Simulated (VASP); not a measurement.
Input of a VASP 6.6.1 run:

INCAR

```
  PREC = Accurate
  ENCUT = 600
  EDIFF = 1E-6
  ISMEAR = 0
  SIGMA = 0.15
  LREAL = False
  LASPH = True
  NELM = 120
  ALGO = Normal
  ISIF = 2
  LWAVE = False
  LCHARG = False
  GGA = PE
  NBANDS = 35
  GGA_COMPAT = False
```

The input KPOINTS:

```
Automatic mesh
0
Gamma
  3 3 2
```

Contents of POSCAR:

```
AlIn3N2
1.0
    4.2726755757      0.0000000000      0.0000000000
    0.0000000000      4.2726755757      0.0000000000
    0.0000000000      0.0000000000      6.5519274115
Al In N
1 3 2
Direct
    0.0000000000      0.0000000000      0.0000000000
    0.5000000000      0.5000000000      0.2734315526
    0.5000000000      0.5000000000      0.7265684474
    0.0000000000      0.0000000000      0.5000000000
    0.0000000000      0.5000000000      0.5000000000
    0.5000000000      0.0000000000      0.5000000000
```

Potentials or basis: VASP PAW PBE potentials, release 64 (Al, In_d, N).

Command:

```sh
$ cat potpaw_PBE.64/Al/POTCAR potpaw_PBE.64/In_d/POTCAR potpaw_PBE.64/N/POTCAR > POTCAR
$ mpirun -np 1 vasp_std > vasp.out
```

(1) Estimate the pressure.

(2) What does it give for the largest force?

Answers

(1) 0.3 GPa.

(2) 0.032 eV/Å.

Caveat: the k points lie up to 0.49 Å⁻¹ apart, too coarse for converged energies and pressures of a metal.

The PBE single point behind this (6 atoms in its input) took 41 s of wall time on one MPI rank of Intel Xeon 8481C. The host was shared with other jobs, which can slow a run.
